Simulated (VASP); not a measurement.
# LiTi12 (a cell with a defect) in VASP: a series of runs

The runs below take LiTi12 (a cell with a defect) through single point, with PBE.

All numbers are computed with VASP 6.6.1; they aren't measurements. Logs are shortened: lines on timing, memory, paths and dates and some standing lists are left out, and cuts for length are marked.

## (1) The cell of the first run

The cell holds a defect, 13 atoms: a = 5.900 Å, b = 8.850 Å, c = 4.685 Å, α = 90.00°, β = 90.00°, γ = 120.00°.

## (2) Single point, PBE

Input file INCAR:

```
PREC     = Accurate       # precision mode
ENCUT    = 650            # plane-wave cutoff, eV
EDIFF    = 1E-6           # SCF threshold, eV
ISMEAR   = -1             # smearing method
SIGMA    = 0.05           # smearing width, eV
LREAL    = F              # projectors in reciprocal space
LASPH    = T              # aspherical terms in the spheres
NELM     = 120            # most SCF steps
ALGO     = Normal         # electronic algorithm
ISIF     = 2              # what is computed and relaxed
LWAVE    = F              # write WAVECAR
LCHARG   = F              # write CHGCAR
GGA      = PE             # functional
NBANDS   = 86             # bands
GGA_COMPAT= F
```

Input file KPOINTS:

```
Automatic mesh
0
Gamma
  3 2 4
```

Input file POSCAR:

```
LiTi12
1.0
    5.9000000000      0.0000000000      0.0000000000
   -4.4250000000      7.6643250000      0.0000000000
    0.0000000000      0.0000000000      4.6846000000
Ti Li
12 1
Direct
    0.0159143231     -0.0146001116      0.0129360031
    0.1611789136      0.2014136927      0.4803825300
   -0.0181424080      0.3201717046     -0.0670921744
    0.1298035538      0.5646420265      0.5217948171
   -0.0188470962      0.6538083915      0.0520428639
    0.2212303274      0.8779116230      0.5027537036
    0.5183597610      0.0127734667      0.0149425778
    0.6500530084      0.2165226553      0.4928702557
    0.5417080180      0.2938027811     -0.0520215173
    0.6656576505      0.5777808222      0.5982154293
    0.4615245916      0.7115695120     -0.0332365624
    0.7022272347      0.9099300982      0.5021346540
    0.4143323831      0.4615279232      0.1714981002
```

Potentials or basis: VASP PAW PBE potentials, release 64 (Ti_sv, Li_sv).

On the command line:

```sh
cat potpaw_PBE.64/Ti_sv/POTCAR potpaw_PBE.64/Li_sv/POTCAR > POTCAR
mpirun -np 1 vasp_std > vasp.out
```

OUTCAR:

```text
PREC = Accurate
   ENCUT = 650
   EDIFF = 1E-6
   ISMEAR = -1
   LREAL = F
   LASPH = T
   NELM = 120
   ISIF = 2
   GGA = PE

 ion  position               nearest neighbor table
   1  0.016  0.985  0.013-   2 2.75  12 2.81   5 2.84   7 2.85  12 2.89
   2  0.161  0.201  0.480-  13 2.49  12 2.65   1 2.75   3 2.80   8 2.82
   3  0.982  0.320  0.933-  13 2.48   9 2.49   8 2.67   4 2.70   7 2.75   2 2.80
   4  0.130  0.565  0.522-   6 2.55   5 2.63   3 2.70  11 2.71  10 2.82   5 2.87
   5  0.981  0.654  0.052-   4 2.63  11 2.65  10 2.68   6 2.75   1 2.84   4 2.87
   6  0.221  0.878  0.503-   4 2.55  12 2.71   5 2.75   7 2.76   8 2.79   7 2.86
   7  0.518  0.013  0.015-   9 2.44  11 2.52   8 2.73   3 2.75   6 2.76   1 2.85   6 2.86  12 2.86
                             8 2.90
   8  0.650  0.217  0.493-   9 2.42   3 2.67   7 2.73   6 2.79   9 2.80   2 2.82  12 2.88   7 2.90

   9  0.542  0.294  0.948-  13 2.23   8 2.42   7 2.44   3 2.49  10 2.77   8 2.80
  10  0.666  0.578  0.598-  13 2.39   5 2.68  11 2.69   9 2.77   4 2.82  12 2.87
  11  0.462  0.712  0.967-  13 2.30   7 2.52   5 2.65  10 2.69   4 2.71  12 2.71
  12  0.702  0.910  0.502-   2 2.65   6 2.71  11 2.71   1 2.81   7 2.86  10 2.87   8 2.88   1 2.89

  13  0.414  0.462  0.171-   9 2.23  11 2.30  10 2.39   3 2.48   2 2.49

  LATTYP: Found a simple monoclinic cell.
 ALAT       =     5.9000000000
 B/A-ratio  =     0.7940000000
 C/A-ratio  =     1.3228756849
 COS(beta)  =    -0.1889822323

  Lattice vectors:

 A1 = (   5.9000000000,   0.0000000000,   0.0000000000)
 A2 = (   0.0000000000,   0.0000000000,   4.6846000000)
 A3 = (  -1.4750000000,  -7.6643250000,   0.0000000000)

Analysis of symmetry for initial positions (statically):
=====================================================================
 Subroutine PRICEL returns:
 Original cell was already a primitive cell.

 Routine SETGRP: Setting up the symmetry group for a
 simple monoclinic supercell.

 Subroutine GETGRP returns: Found  1 space group operations
 (whereof  1 operations were pure point group operations)
 out of a pool of  4 trial point group operations.

The static configuration has the point symmetry C_1 .

Analysis of symmetry for dynamics (positions and initial velocities):
=====================================================================
 Subroutine PRICEL returns:
 Original cell was already a primitive cell.

 Routine SETGRP: Setting up the symmetry group for a
 simple monoclinic supercell.

 Subroutine GETGRP returns: Found  1 space group operations
 (whereof  1 operations were pure point group operations)
 out of a pool of  4 trial point group operations.

The dynamic configuration has the point symmetry C_1 .

 Subroutine INISYM returns: Found  1 space group operations
 (whereof  1 operations are pure point group operations),
 and found     1 'primitive' translations

----------------------------------------------------------------------------------------

                                     Primitive cell

  volume of cell :     211.8354

  direct lattice vectors                    reciprocal lattice vectors
     5.900000000  0.000000000  0.000000000     0.169491525  0.097855976  0.000000000
    -4.425000000  7.664325000  0.000000000     0.000000000  0.130474634  0.000000000
     0.000000000  0.000000000  4.684600000     0.000000000  0.000000000  0.213465397

  length of vectors
     5.900000000  8.850000153  4.684600000     0.195711955  0.130474634  0.213465397

  position of ions in fractional coordinates (direct lattice)
     0.015914323  0.985399888  0.012936003
     0.161178914  0.201413693  0.480382530
     0.981857592  0.320171705  0.932907826
     0.129803554  0.564642027  0.521794817
     0.981152904  0.653808392  0.052042864
     0.221230327  0.877911623  0.502753704
     0.518359761  0.012773467  0.014942578
     0.650053008  0.216522655  0.492870256
     0.541708018  0.293802781  0.947978483
     0.665657651  0.577780822  0.598215429
     0.461524592  0.711569512  0.966763438
     0.702227235  0.909930098  0.502134654
     0.414332383  0.461527923  0.171498100

  ion indices of the primitive-cell ions
   primitive index   ion index
                 1           1
[... 50 lines left out ...]
|                                                                             |
 -----------------------------------------------------------------------------

 Subroutine IBZKPT returns following result:
 ===========================================

 Found     14 irreducible k-points:

 Following reciprocal coordinates:
            Coordinates               Weight
  0.000000  0.000000  0.000000      1.000000
  0.333333 -0.000000  0.000000      2.000000
  0.000000  0.500000  0.000000      1.000000
  0.333333  0.500000  0.000000      2.000000
  0.000000  0.000000  0.250000      2.000000
  0.333333 -0.000000  0.250000      2.000000
 -0.333333  0.000000  0.250000      2.000000
  0.000000  0.500000  0.250000      2.000000
  0.333333  0.500000  0.250000      2.000000
 -0.333333  0.500000  0.250000      2.000000
  0.000000  0.000000  0.500000      1.000000
  0.333333 -0.000000  0.500000      2.000000
  0.000000  0.500000  0.500000      1.000000
  0.333333  0.500000  0.500000      2.000000
   k-points           NKPTS =     14   k-points in BZ     NKDIM =     14   number of bands    NBANDS=     86
   number of dos      NEDOS =    301   number of ions     NIONS =     13
   total plane-waves  NPLWV = 160000
   dimension x,y,z NGX =    50 NGY =   80 NGZ =   40
   dimension x,y,z NGXF=   100 NGYF=  160 NGZF=   80
   ions per type =              12   1
   NGX,Y,Z   is equivalent  to a cutoff of  14.09, 15.03, 14.20 a.u.
   NGXF,Y,Z  is equivalent  to a cutoff of  28.18, 30.06, 28.39 a.u.
 SYSTEM =  unknown system
   PREC   = accura    normal or accurate (medium, high low for compatibility)
   ISTART =      0    job   : 0-new  1-cont  2-samecut
   ICHARG =      2    charge: 1-file 2-atom 10-const
   ISPIN  =      1    spin polarized calculation?
   LNONCOLLINEAR =      F non collinear calculations
   LSORBIT =      F    spin-orbit coupling
   LASPH  =      T    aspherical Exc in radial PAW
   ENCUT  =  650.0 eV  47.77 Ry    6.91 a.u.  12.26 18.40  9.74*2*pi/ulx,y,z
   NELM   =    120;   NELMIN=  2; NELMDL= -5     # of ELM steps
   EDIFF  = 0.1E-05   stopping-criterion for ELM
   LREAL  =      F    real-space projection
   EDIFFG = 0.1E-04   stopping-criterion for IOM
   NSW    =      0    number of steps for IOM
   IBRION =     -1    ionic relax: 0-MD 1-quasi-New 2-CG
   NFREE  =      0    steps in history (QN), initial steepest desc. (CG)
   ISIF   =      2    stress and relaxation
   ISYM   =      2    0-nonsym 1-usesym 2-fastsym
   POTIM  = 0.5000    time-step for ionic-motion
   TEBEG  =    0.0;   TEEND  =   0.0 temperature during run
   PSTRESS=    0.0 pullay stress
   NELECT =     147.0000    total number of electrons
   NUPDOWN=      -1.0000    fix difference up-down
   EMIN   =  10.00;   EMAX   =-10.00  energy-range for DOS
   EFERMI =   0.00;   METHOD = LEGACY
   ISMEAR =    -1;   SIGMA  =   0.05  broadening in eV -4-tet -1-fermi 0-gaus
   EFERMI_NEDOS =   21; number of points for ismear=-14 and -15
   IALGO  =     38    algorithm
   IMIX   =      4    mixing-type and parameters
     AMIX     =   0.40;   BMIX     =  1.00
     AMIX_MAG =   1.60;   BMIX_MAG =  1.00
  volume/ion in A,a.u.               =      16.30       109.96
  Fermi-wavevector in a.u.,A,eV,Ry     =   1.449376  2.738924 28.581642  2.100691
  Thomas-Fermi vector in A             =   2.567110
   LORBIT       =      0    0 simple, 1 ext, 2 COOP (PROOUT), +10 PAW based schemes
   GGA     = PE    functional components
   LHFCALC =     F    Hartree Fock is set to
   AEXX    =    0.0000 exact exchange contribution
   IVDW    =     0    specifies the selected vdW correction
   LEPSILON=     F    determine dielectric tensor
   LRPA    =     F    only Hartree local field effects (RPA)
 non-spin polarized calculation
  energy-cutoff  :      650.00
  volume of cell :      211.84
 maximum number of plane-waves:      8008
 NGX is ok and might be reduce to    50

 number of electron     147.0000004 magnetization

 Free energy of the ion-electron system (eV)
  ---------------------------------------------------
  ext. energy  EPLUGINS =         0.00000000
  ---------------------------------------------------
  free energy    TOTEN  =       -92.23267634 eV

  energy without entropy =      -92.09134541  energy(sigma->0) =      -92.16201088

 E-fermi :   8.2302     XC(G=0): -11.4916

 val. band max:        8.2227060318   @ k =  -0.3333   0.5000   0.2500
 cond. band min:       8.2329057864   @ k =  -0.3333   0.0000   0.2500
 fundamental gap:      0.0101997546
 Fermi energy:         8.2301734019

 k-point     1 :       0.0000    0.0000    0.0000
  band No.  band energies     occupation
      1     -48.5162      2.00000
      2     -48.4532      2.00000
      3     -48.4042      2.00000
      4     -48.3536      2.00000
      5     -48.2786      2.00000
      6     -48.2487      2.00000
[... 1221 lines left out ...]
     84       9.1629      0.00000
     85       9.2468      0.00000
 [bands above 85 left out]

------------------------ aborting loop because EDIFF is reached ----------------------------------------

  FORCE on cell =-STRESS in cart. coord.  units (eV):
  Direction    XX          YY          ZZ          XY          YZ          ZX
  --------------------------------------------------------------------------------------
  -------------------------------------------------------------------------------------
  Total        8.6301339      9.1784153     10.0206432     -1.4137258      1.3935237     -0.1263382
  in kB       65.2724147     69.4192389     75.7892731    -10.6924522     10.5396575     -0.9555358
  external PRESSURE =      70.1603089 kB  Pullay stress =       0.0000000 kB

 VOLUME and BASIS-vectors are now :
 -----------------------------------------------------------------------------
  energy-cutoff  :      650.00
  volume of cell :      211.84
      direct lattice vectors                 reciprocal lattice vectors
     5.900000000  0.000000000  0.000000000     0.169491525  0.097855976  0.000000000
    -4.425000000  7.664325000  0.000000000     0.000000000  0.130474634  0.000000000
     0.000000000  0.000000000  4.684600000     0.000000000  0.000000000  0.213465397

 POSITION                                       TOTAL-FORCE (eV/Angst)
 -----------------------------------------------------------------------------------
     -4.26650      7.55242      0.06060        -0.364281      0.126678     -0.397943
      0.05970      1.54370      2.25040         0.066743      0.020127      0.778287
      4.37620      2.45390      4.37030         0.979020     -0.172669      0.596499
     -1.73270      4.32760      2.44440         0.512940     -1.140903      0.041890
      2.89570      5.01100      0.24380        -0.886411     -0.167966     -0.193778
     -2.57950      6.72860      2.35520        -1.448604      0.341178      0.516437
      3.00180      0.09790      0.07000         1.255677     -0.756623     -0.277743
      2.87720      1.65950      2.30890         0.585853      0.416428     -1.869242
      1.89600      2.25180      4.44090        -1.594293      1.048293      0.851228
      1.37070      4.42830      2.80240         0.373602      0.022246     -0.207427
     -0.42570      5.45370      4.52890         0.401665      0.504574      0.306771
      0.11670      6.97400      2.35230         0.250234     -0.356275     -0.026952
      0.40230      3.53730      0.80340        -0.132147      0.114912     -0.118027
 -----------------------------------------------------------------------------------
    total drift:                                0.000101     -0.000337      0.000228

  FREE ENERGIE OF THE ION-ELECTRON SYSTEM (eV)
  ---------------------------------------------------
  free  energy   TOTEN  =       -92.2326763430 eV

  energy  without entropy=      -92.0913454116  energy(sigma->0) =      -92.16201088
```

Wall time 15 min (1 thread of Intel Xeon 8481C, shared host); peak memory 0.54 GiB.

What came out:

- Free energy: -92.2327 eV
- Pressure: 7.0 GPa
- Largest force: 2.089 eV/Å
- Band gap on the k mesh: zero (an odd number of electrons rules out a gap without spin polarisation)

Forces in eV/Å, atoms in the order of the input:
```
Ti  -0.364  0.127 -0.398
Ti   0.067  0.020  0.778
Ti   0.979 -0.173  0.596
Ti   0.513 -1.141  0.042
Ti  -0.886 -0.168 -0.194
Ti  -1.449  0.341  0.516
Ti   1.256 -0.757 -0.278
Ti   0.586  0.416 -1.869
Ti  -1.594  1.048  0.851
Ti   0.374  0.022 -0.207
Ti   0.402  0.505  0.307
Ti   0.250 -0.356 -0.027
Li  -0.132  0.115 -0.118
```

Stress tensor (GPa, compression positive):
```
 6.53 -1.07 -0.10
-1.07  6.94  1.05
-0.10  1.05  7.58
```

Levels at points of the mesh, in eV from the Fermi level:
```
           k point  band 70  band 71  band 72  band 73  band 74  band 75  band 76  band 77
(0.00, 0.00, 0.00)    -0.39    -0.29    -0.19    -0.15     0.18     0.23     0.35     0.52
(0.00, 0.50, 0.00)    -0.39    -0.38    -0.19    -0.19     0.04     0.22     0.25     0.46
(0.00, 0.00, 0.50)    -0.41    -0.17    -0.14     0.05     0.08     0.21     0.26     0.34
(0.00, 0.50, 0.50)    -0.31    -0.19    -0.11    -0.05     0.03     0.13     0.18     0.32
```

Caveat: the k points lie up to 0.41 Å⁻¹ apart, too coarse for converged energies and pressures of a metal.

## (3) Single point, PBE

Input file INCAR:

```
PREC     = Accurate       # precision mode
ENCUT    = 650            # plane-wave cutoff, eV
EDIFF    = 1E-6           # SCF threshold, eV
ISMEAR   = -1             # smearing method
SIGMA    = 0.05           # smearing width, eV
LREAL    = False          # projectors in reciprocal space
LASPH    = True           # aspherical terms in the spheres
NELM     = 120            # most SCF steps
ALGO     = Normal         # electronic algorithm
ISIF     = 2              # what is computed and relaxed
LWAVE    = False          # write WAVECAR
LCHARG   = False          # write CHGCAR
GGA      = PE             # functional
NBANDS   = 86             # bands
GGA_COMPAT= False
```

Input file KPOINTS:

```
regular mesh
0
Gamma
  3 2 4
```

Input file POSCAR:

```
LiTi12
1.0
    5.9000000000      0.0000000000      0.0000000000
   -4.4250000000      7.6643250000      0.0000000000
    0.0000000000      0.0000000000      4.6846000000
Ti Li
12 1
Direct
    0.0158313724     -0.0090157972     -0.0484139521
    0.1660734704      0.2169793165      0.4569867225
   -0.0207029973      0.3190626702     -0.0697391453
    0.1507560646      0.5436747528      0.5459164070
   -0.0529280064      0.6360507938      0.1021004995
    0.1927324150      0.8711008471      0.4851855014
    0.5145883763     -0.0075544813      0.0150920036
    0.6819269923      0.2420043513      0.4464201853
    0.5055606356      0.3136740678     -0.0149852709
    0.6840420150      0.5984740992      0.6060709559
    0.4993383324      0.7424398104     -0.0171626179
    0.7159547809      0.9088210638      0.5003415446
    0.3590260713      0.4745884341      0.1578576613
```

Potentials or basis: VASP PAW PBE potentials, release 64 (Ti_sv, Li_sv).

On the command line:

```sh
cat potpaw_PBE.64/Ti_sv/POTCAR potpaw_PBE.64/Li_sv/POTCAR > POTCAR
mpirun -np 1 vasp_std > vasp.out
```

Wall time 7.8 min (1 thread of Intel Xeon 8481C, shared host); peak memory 0.55 GiB.

It converged, with:

```yaml
Free_energy: -91.8497 eV
Pressure: 6.1 GPa
Largest_force: 2.138 eV/Å
Band_gap_on_the_k_mesh: zero (an odd number of electrons rules out a gap without spin polarisation)
```

Forces on the atoms (eV/Å):
```
Ti   0.237  0.294  0.630
Ti   0.282 -0.577  0.617
Ti  -0.777 -1.255  0.471
Ti  -0.702  1.101  0.293
Ti   0.141  0.244 -0.932
Ti  -0.004  0.775  0.904
Ti  -0.370  1.815 -0.577
Ti  -0.111 -0.423  0.519
Ti   0.933 -0.866 -1.718
Ti   0.354 -1.265 -0.010
Ti   0.214 -1.376  0.270
Ti  -0.411  0.267 -0.705
Li   0.213  1.266  0.238
```

Stress tensor (GPa, compression positive):
```
3.04 0.74 0.00
0.74 7.60 0.90
0.00 0.90 7.69
```

Levels at points of the mesh, in eV from the Fermi level:
```
           k point  band 71  band 72  band 73  band 74  band 75  band 76
(0.00, 0.00, 0.00)    -0.32    -0.11    -0.02     0.18     0.28     0.32
(0.00, 0.50, 0.00)    -0.32    -0.24    -0.03     0.16     0.21     0.35
(0.00, 0.00, 0.50)    -0.28    -0.21    -0.07    -0.01     0.10     0.18
(0.00, 0.50, 0.50)    -0.29    -0.11    -0.04     0.04     0.17     0.26
```

Caveat: the k points lie up to 0.41 Å⁻¹ apart, too coarse for converged energies and pressures of a metal; the atoms stand as in a frame of molecular dynamics.
